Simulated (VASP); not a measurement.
# Ti (P6_3/mmc) in VASP: a series of runs

Ti is run at these levels: PBE+U; tasks: single point.

All numbers are computed with VASP 6.6.1; they aren't measurements. Logs are shortened: lines on timing, memory, paths and dates and some standing lists are left out, and cuts for length are marked.

### Step 1. The cell of the first run

It takes space group P6_3/mmc (No. 194, hexagonal). Conventional cell: a = 5.022 Å, b = 5.022 Å, c = 7.966 Å, α = 90.00°, β = 90.00°, γ = 120.00°.

### Step 2. Single point, PBE+U

File INCAR:

```
SYSTEM = Ti
PREC = Accurate
ENCUT = 500
EDIFF = 1E-6
ISMEAR = -1
SIGMA = 0.05
LREAL = .FALSE.
LASPH = .TRUE.
NELM = 200
ALGO = Normal
ISIF = 2
LWAVE = .FALSE.
LCHARG = .FALSE.
LMAXMIX = 4
LDAU = .TRUE.
LDAUTYPE = 2
LDAUL = 2
LDAUU = 2
LDAUJ = 0
LDAUPRINT = 1
GGA = PE
NBANDS = 19
GGA_COMPAT = .FALSE.
```

File KPOINTS:

```
Automatic mesh
0
G
  6 6 4
  0 0 0
```

File POSCAR:

```
Ti
1.0
    5.0215195000      0.0000000000      0.0000000000
   -2.5107597500      4.3487634526      0.0000000000
    0.0000000000      0.0000000000      7.9663428000
Ti
2
Direct
    0.3333333333      0.6666666667      0.2500000000
    0.6666666667      0.3333333333      0.7500000000
```

Potentials or basis: VASP PAW PBE potentials, release 64 (Ti_sv).

Started as:

```sh
$ cat potpaw_PBE.64/Ti_sv/POTCAR > POTCAR
$ mpirun -np 1 vasp_std > vasp.out
```

OUTCAR:

```text
SYSTEM = Ti
   PREC = Accurate
   ENCUT = 500
   EDIFF = 1E-6
   ISMEAR = -1
   LREAL = .FALSE.
   LASPH = .TRUE.
   NELM = 200
   ISIF = 2
   GGA = PE

 ion  position               nearest neighbor table
   1  0.333  0.667  0.250-
   2  0.667  0.333  0.750-

  LATTYP: Found a hexagonal cell.
 ALAT       =     5.0215195000
 C/A-ratio  =     1.5864406780

  Lattice vectors:

 A1 = (   5.0215195000,   0.0000000000,   0.0000000000)
 A2 = (  -2.5107597500,   4.3487634526,   0.0000000000)
 A3 = (   0.0000000000,   0.0000000000,   7.9663428000)

Analysis of symmetry for initial positions (statically):
=====================================================================
 Subroutine PRICEL returns:
 Original cell was already a primitive cell.

 Routine SETGRP: Setting up the symmetry group for a
 hexagonal supercell.

 Subroutine GETGRP returns: Found 24 space group operations
 (whereof 12 operations were pure point group operations)
 out of a pool of 24 trial point group operations.

The static configuration has the point symmetry D_3d.
 The point group associated with its full space group is D_6h.

Analysis of symmetry for dynamics (positions and initial velocities):
=====================================================================
 Subroutine PRICEL returns:
 Original cell was already a primitive cell.

 Routine SETGRP: Setting up the symmetry group for a
 hexagonal supercell.

 Subroutine GETGRP returns: Found 24 space group operations
 (whereof 12 operations were pure point group operations)
 out of a pool of 24 trial point group operations.

The dynamic configuration has the point symmetry D_3d.
 The point group associated with its full space group is D_6h.

 Subroutine INISYM returns: Found 24 space group operations
 (whereof 12 operations are pure point group operations),
 and found     1 'primitive' translations

----------------------------------------------------------------------------------------

                                     Primitive cell

  volume of cell :     173.9642

  direct lattice vectors                    reciprocal lattice vectors
     5.021519500  0.000000000  0.000000000     0.199142909  0.114975212  0.000000000
    -2.510759750  4.348763453  0.000000000     0.000000000  0.229950424  0.000000000
     0.000000000  0.000000000  7.966342800     0.000000000  0.000000000  0.125528116

  length of vectors
     5.021519500  5.021519500  7.966342800     0.229950424  0.229950424  0.125528116

  position of ions in fractional coordinates (direct lattice)
     0.333333333  0.666666667  0.250000000
     0.666666667  0.333333333  0.750000000

  ion indices of the primitive-cell ions
   primitive index   ion index
                 1           1
                 2           2

----------------------------------------------------------------------------------------

 KPOINTS: Automatic mesh

Automatic generation of k-mesh.
 Grid dimensions read from file:
 generate k-points for:    6    6    4

 Generating k-lattice:

  Cartesian coordinates                     Fractional coordinates (reciprocal lattice)
     0.033190485  0.019162535  0.000000000     0.166666667  0.000000000  0.000000000
     0.000000000  0.038325071  0.000000000     0.000000000  0.166666667  0.000000000
     0.000000000  0.000000000  0.031382029     0.000000000  0.000000000  0.250000000

  Length of vectors
     0.038325071  0.038325071  0.031382029

  Shift w.r.t. Gamma in fractional coordinates (k-lattice)
     0.000000000  0.000000000  0.000000000

 Subroutine IBZKPT returns following result:
 ===========================================

 Found     21 irreducible k-points:

 Following reciprocal coordinates:
            Coordinates               Weight
  0.000000  0.000000  0.000000      1.000000
  0.166667  0.000000  0.000000      6.000000
  0.333333  0.000000  0.000000      6.000000
[... 29 lines left out ...]
   ICHARG =      2    charge: 1-file 2-atom 10-const
   ISPIN  =      1    spin polarized calculation?
   LNONCOLLINEAR =      F non collinear calculations
   LSORBIT =      F    spin-orbit coupling
   LASPH  =      T    aspherical Exc in radial PAW
   ENCUT  =  500.0 eV  36.75 Ry    6.06 a.u.   9.16  9.16 14.52*2*pi/ulx,y,z
   NELM   =    200;   NELMIN=  2; NELMDL= -5     # of ELM steps
   EDIFF  = 0.1E-05   stopping-criterion for ELM
   LREAL  =      F    real-space projection
   EDIFFG = 0.1E-04   stopping-criterion for IOM
   NSW    =      0    number of steps for IOM
   IBRION =     -1    ionic relax: 0-MD 1-quasi-New 2-CG
   NFREE  =      0    steps in history (QN), initial steepest desc. (CG)
   ISIF   =      2    stress and relaxation
   ISYM   =      2    0-nonsym 1-usesym 2-fastsym
   POTIM  = 0.5000    time-step for ionic-motion
   TEBEG  =    0.0;   TEEND  =   0.0 temperature during run
   PSTRESS=    0.0 pullay stress
   NELECT =      24.0000    total number of electrons
   NUPDOWN=      -1.0000    fix difference up-down
   EMIN   =  10.00;   EMAX   =-10.00  energy-range for DOS
   EFERMI =   0.00;   METHOD = LEGACY
   ISMEAR =    -1;   SIGMA  =   0.05  broadening in eV -4-tet -1-fermi 0-gaus
   EFERMI_NEDOS =   21; number of points for ismear=-14 and -15
   IALGO  =     38    algorithm
   IMIX   =      4    mixing-type and parameters
     AMIX     =   0.40;   BMIX     =  1.00
     AMIX_MAG =   1.60;   BMIX_MAG =  1.00
  volume/ion in A,a.u.               =      86.98       586.98
  Fermi-wavevector in a.u.,A,eV,Ry     =   0.845912  1.598542  9.735885  0.715567
  Thomas-Fermi vector in A             =   1.961176
   LORBIT       =      0    0 simple, 1 ext, 2 COOP (PROOUT), +10 PAW based schemes
 LDA+U is selected, type is set to LDAUTYPE =  2
   angular momentum for each species LDAUL =     2
   U (eV)           for each species LDAUU =   2.0
   J (eV)           for each species LDAUJ =   0.0
   GGA     = PE    functional components
   LHFCALC =     F    Hartree Fock is set to
   AEXX    =    0.0000 exact exchange contribution
   IVDW    =     0    specifies the selected vdW correction
   LEPSILON=     F    determine dielectric tensor
   LRPA    =     F    only Hartree local field effects (RPA)
 non-spin polarized calculation
  energy-cutoff  :      500.00
  volume of cell :      173.96
 maximum number of plane-waves:      4446
 NGX is ok and might be reduce to    40

atom =   1  type =  1  l = 2

 onsite density matrix

spin component  1

  0.1752 -0.0000  0.0000  0.0000 -0.0000
 -0.0000  0.1830  0.0000 -0.0000 -0.0000
  0.0000  0.0000  0.1673  0.0000  0.0000
  0.0000 -0.0000  0.0000  0.1830  0.0000
 -0.0000 -0.0000  0.0000  0.0000  0.1752

spin component  2

  0.1752 -0.0000  0.0000  0.0000 -0.0000
 -0.0000  0.1830  0.0000 -0.0000 -0.0000
  0.0000  0.0000  0.1673  0.0000  0.0000
  0.0000 -0.0000  0.0000  0.1830  0.0000
 -0.0000 -0.0000  0.0000  0.0000  0.1752

 occupancies and eigenvectors

  o =  0.1673  v =  0.0000 -0.0000  1.0000  0.0000 -0.0000  0.0000  0.0000  0.0000  0.0000  0.0000      0.0000  0.0000  0.0000  0.0000  0.0000  0.0000  0.0000  0.0000  0.0000  0.0000
  o =  0.1673  v =  0.0000  0.0000  0.0000  0.0000  0.0000  0.0000 -0.0000  1.0000  0.0000 -0.0000      0.0000  0.0000  0.0000  0.0000  0.0000  0.0000  0.0000  0.0000  0.0000  0.0000
  o =  0.1752  v =  0.0000  0.0000  0.0000  0.0000  0.0000  1.0000  0.0000  0.0000  0.0000  0.0000      0.0000  0.0000  0.0000  0.0000  0.0000  0.0000  0.0000  0.0000  0.0000  0.0000
  o =  0.1752  v =  1.0000  0.0000  0.0000  0.0000  0.0000  0.0000  0.0000  0.0000  0.0000  0.0000      0.0000  0.0000  0.0000  0.0000  0.0000  0.0000  0.0000  0.0000  0.0000  0.0000
  o =  0.1752  v =  0.0000  0.0000 -0.0000 -0.0000 -1.0000  0.0000  0.0000  0.0000  0.0000  0.0000      0.0000  0.0000  0.0000  0.0000  0.0000  0.0000  0.0000  0.0000  0.0000  0.0000
  o =  0.1752  v =  0.0000  0.0000  0.0000  0.0000  0.0000  0.0000  0.0000 -0.0000 -0.0000 -1.0000      0.0000  0.0000  0.0000  0.0000  0.0000  0.0000  0.0000  0.0000  0.0000  0.0000
  o =  0.1830  v =  0.0000  0.0000 -0.0000  1.0000 -0.0000  0.0000  0.0000  0.0000  0.0000  0.0000      0.0000  0.0000  0.0000  0.0000  0.0000  0.0000  0.0000  0.0000  0.0000  0.0000
  o =  0.1830  v =  0.0000  0.0000  0.0000  0.0000  0.0000  0.0000  0.0000 -0.0000  1.0000 -0.0000      0.0000  0.0000  0.0000  0.0000  0.0000  0.0000  0.0000  0.0000  0.0000  0.0000
  o =  0.1830  v =  0.0000  0.0000  0.0000  0.0000  0.0000  0.0000 -1.0000 -0.0000  0.0000 -0.0000      0.0000  0.0000  0.0000  0.0000  0.0000  0.0000  0.0000  0.0000  0.0000  0.0000
  o =  0.1830  v =  0.0000 -1.0000 -0.0000  0.0000 -0.0000  0.0000  0.0000  0.0000  0.0000  0.0000      0.0000  0.0000  0.0000  0.0000  0.0000  0.0000  0.0000  0.0000  0.0000  0.0000

atom =   2  type =  1  l = 2

 onsite density matrix

spin component  1

  0.1752 -0.0000  0.0000  0.0000 -0.0000
 -0.0000  0.1830  0.0000 -0.0000 -0.0000
  0.0000  0.0000  0.1673 -0.0000  0.0000
  0.0000 -0.0000 -0.0000  0.1830 -0.0000
 -0.0000 -0.0000  0.0000 -0.0000  0.1752

spin component  2

  0.1752 -0.0000  0.0000  0.0000 -0.0000
 -0.0000  0.1830  0.0000 -0.0000 -0.0000
  0.0000  0.0000  0.1673 -0.0000  0.0000
  0.0000 -0.0000 -0.0000  0.1830 -0.0000
 -0.0000 -0.0000  0.0000 -0.0000  0.1752

 occupancies and eigenvectors

  o =  0.1673  v =  0.0000 -0.0000  1.0000 -0.0000 -0.0000  0.0000  0.0000  0.0000  0.0000  0.0000      0.0000  0.0000  0.0000  0.0000  0.0000  0.0000  0.0000  0.0000  0.0000  0.0000
  o =  0.1673  v =  0.0000  0.0000  0.0000  0.0000  0.0000  0.0000 -0.0000  1.0000 -0.0000 -0.0000      0.0000  0.0000  0.0000  0.0000  0.0000  0.0000  0.0000  0.0000  0.0000  0.0000
  o =  0.1752  v =  0.0000 -0.0000 -0.0000  0.0000 -1.0000  0.0000  0.0000  0.0000  0.0000  0.0000      0.0000  0.0000  0.0000  0.0000  0.0000  0.0000  0.0000  0.0000  0.0000  0.0000
  o =  0.1752  v =  0.0000  0.0000  0.0000  0.0000  0.0000  0.0000 -0.0000 -0.0000  0.0000 -1.0000      0.0000  0.0000  0.0000  0.0000  0.0000  0.0000  0.0000  0.0000  0.0000  0.0000
  o =  0.1752  v =  0.0000  0.0000  0.0000  0.0000  0.0000  1.0000  0.0000  0.0000  0.0000  0.0000      0.0000  0.0000  0.0000  0.0000  0.0000  0.0000  0.0000  0.0000  0.0000  0.0000
  o =  0.1752  v =  1.0000  0.0000  0.0000  0.0000  0.0000  0.0000  0.0000  0.0000  0.0000  0.0000      0.0000  0.0000  0.0000  0.0000  0.0000  0.0000  0.0000  0.0000  0.0000  0.0000
  o =  0.1830  v =  0.0000  0.0000  0.0000  1.0000  0.0000  0.0000  0.0000  0.0000  0.0000  0.0000      0.0000  0.0000  0.0000  0.0000  0.0000  0.0000  0.0000  0.0000  0.0000  0.0000
  o =  0.1830  v =  0.0000  0.0000  0.0000  0.0000  0.0000  0.0000  0.0000  0.0000  1.0000  0.0000      0.0000  0.0000  0.0000  0.0000  0.0000  0.0000  0.0000  0.0000  0.0000  0.0000
  o =  0.1830  v =  0.0000  0.0000  0.0000  0.0000  0.0000  0.0000 -1.0000 -0.0000  0.0000  0.0000      0.0000  0.0000  0.0000  0.0000  0.0000  0.0000  0.0000  0.0000  0.0000  0.0000
  o =  0.1830  v =  0.0000 -1.0000 -0.0000  0.0000  0.0000  0.0000  0.0000  0.0000  0.0000  0.0000      0.0000  0.0000  0.0000  0.0000  0.0000  0.0000  0.0000  0.0000  0.0000  0.0000

 number of electron      23.9999995 magnetization

 Free energy of the ion-electron system (eV)
  ---------------------------------------------------
  ext. energy  EPLUGINS =         0.00000000
  ---------------------------------------------------
  free energy    TOTEN  =        -2.02857172 eV

  energy without entropy =       -1.77514757  energy(sigma->0) =       -1.90185965

 E-fermi :  -0.6812     XC(G=0):  -5.7515

 val. band max:       -0.7013048969   @ k =   0.3333   0.0000   0.2500
 cond. band min:      -0.6801589048   @ k =   0.3333   0.3333   0.5000
 fundamental gap:      0.0211459921
 Fermi energy:        -0.6812101239

 k-point     1 :       0.0000    0.0000    0.0000
  band No.  band energies     occupation
      1     -59.4484      2.00000
      2     -59.4484      2.00000
      3     -35.6840      2.00000
      4     -35.6840      2.00000
      5     -35.6839      2.00000
      6     -35.6839      2.00000
[... 439 lines left out ...]
      6     -35.6843      2.00000
[... 11 lines left out ...]
     18      -0.3756      0.00442
     19      -0.0990      0.00002

------------------------ aborting loop because EDIFF is reached ----------------------------------------

  FORCE on cell =-STRESS in cart. coord.  units (eV):
  Direction    XX          YY          ZZ          XY          YZ          ZX
  --------------------------------------------------------------------------------------
  -------------------------------------------------------------------------------------
  Total       -5.1561496     -5.1561496     -5.5527543     -0.0000000      0.0000000      0.0000000
  in kB      -47.4871559    -47.4871559    -51.1398095     -0.0000000      0.0000000      0.0000000
  external PRESSURE =     -48.7047071 kB  Pullay stress =       0.0000000 kB

 VOLUME and BASIS-vectors are now :
 -----------------------------------------------------------------------------
  energy-cutoff  :      500.00
  volume of cell :      173.96
      direct lattice vectors                 reciprocal lattice vectors
     5.021519500  0.000000000  0.000000000     0.199142909  0.114975212  0.000000000
    -2.510759750  4.348763453  0.000000000     0.000000000  0.229950424  0.000000000
     0.000000000  0.000000000  7.966342800     0.000000000  0.000000000  0.125528116

 POSITION                                       TOTAL-FORCE (eV/Angst)
 -----------------------------------------------------------------------------------
     -0.00000      2.89918      1.99159         0.000000      0.000000      0.000000
      2.51076      1.44959      5.97476        -0.000000      0.000000      0.000000
 -----------------------------------------------------------------------------------
    total drift:                                0.000000     -0.000000      0.000000

  FREE ENERGIE OF THE ION-ELECTRON SYSTEM (eV)
  ---------------------------------------------------
  free  energy   TOTEN  =        -2.0285717239 eV

  energy  without entropy=       -1.7751475723  energy(sigma->0) =       -1.90185965
```

Wall time 1.9 min (1 thread of Intel Xeon 8481C, shared host); peak memory 0.3 GiB.

What came out:

| Property | Result |
| --- | --- |
| Free energy | -2.0286 eV |
| Pressure | -4.9 GPa |
| Band gap on the k mesh | zero (bands 12 and 13 overlap by 0.08 eV) |

Eigenvalues of the final occupation matrices:
```csv
site,spin,trace,eigenvalues
site 1 d,1,0.88,0.17 0.18 0.18 0.18 0.18
site 1 d,2,0.88,0.17 0.18 0.18 0.18 0.18
site 2 d,1,0.88,0.17 0.18 0.18 0.18 0.18
site 2 d,2,0.88,0.17 0.18 0.18 0.18 0.18
```

Caveat: the cell stands under tension; U without spin polarisation on a metal has little footing; the U is typed as a test and isn't derived for this compound.

### Step 3. Single point, PBE+U

File INCAR:

```
PREC     = Accurate       # precision mode
ENCUT    = 500            # plane-wave cutoff, eV
EDIFF    = 1E-6           # SCF threshold, eV
ISMEAR   = -1             # smearing method
SIGMA    = 0.05           # smearing width, eV
LREAL    = False          # projectors in reciprocal space
LASPH    = True           # aspherical terms in the spheres
NELM     = 200            # most SCF steps
ALGO     = Normal         # electronic algorithm
ISIF     = 2              # what is computed and relaxed
LWAVE    = False          # write WAVECAR
LCHARG   = False          # write CHGCAR
LMAXMIX  = 4              # l up to which the mixer works
LDAU     = True           # DFT+U
LDAUTYPE = 2            
LDAUL    = 2              # shell
LDAUU    = 2              # U, eV
LDAUJ    = 0            
LDAUPRINT= 1            
GGA      = PE             # functional
NBANDS   = 19             # bands
GGA_COMPAT= False
```

File KPOINTS:

```
Automatic mesh
0
Gamma
  6 6 4
```

POSCAR is that of step 2.

Potentials or basis: VASP PAW PBE potentials, release 64 (Ti_sv).

Started as:

```sh
$ cat potpaw_PBE.64/Ti_sv/POTCAR > POTCAR
$ mpirun -np 1 vasp_std > vasp.out
```

Wall time 1.8 min (1 thread of Intel Xeon 8481C, shared host); peak memory 0.3 GiB.

It converged, with:

- Free energy: -2.0286 eV
- Pressure: -4.9 GPa
- Band gap on the k mesh: zero (bands 12 and 13 overlap by 0.08 eV)

Stress tensor (GPa, compression positive):
```
-4.75  0.00  0.00
 0.00 -4.75  0.00
 0.00  0.00 -5.11
```

Levels at points of the mesh, in eV from the Fermi level:
| k point | band 9 | band 10 | band 11 | band 12 | band 13 | band 14 | band 15 | band 16 |
| --- | --- | --- | --- | --- | --- | --- | --- | --- |
| (0.00, 0.00, 0.00) | -2.47 | -0.82 | 0.08 | 0.08 | 0.11 | 0.12 | 0.12 | 0.14 |
| (0.50, 0.00, 0.00) | -0.96 | -0.37 | -0.15 | -0.11 | 0.04 | 0.07 | 0.14 | 0.31 |
| (0.00, 0.00, 0.50) | -1.88 | -1.88 | 0.05 | 0.05 | 0.07 | 0.07 | 0.07 | 0.07 |
| (0.50, 0.00, 0.50) | -0.66 | -0.66 | -0.06 | -0.06 | 0.16 | 0.16 | 0.26 | 0.26 |

Eigenvalues of the final occupation matrices:
| site | spin | trace | eigenvalues |
| --- | --- | --- | --- |
| site 1 d | 1 | 0.88 | 0.17 0.18 0.18 0.18 0.18 |
| site 1 d | 2 | 0.88 | 0.17 0.18 0.18 0.18 0.18 |
| site 2 d | 1 | 0.88 | 0.17 0.18 0.18 0.18 0.18 |
| site 2 d | 2 | 0.88 | 0.17 0.18 0.18 0.18 0.18 |

Caveat: the cell stands under tension; U without spin polarisation on a metal has little footing; the U is typed as a test and isn't derived for this compound.

The gap in the log of VASP goes by the Fermi energy; the results here count the filled bands.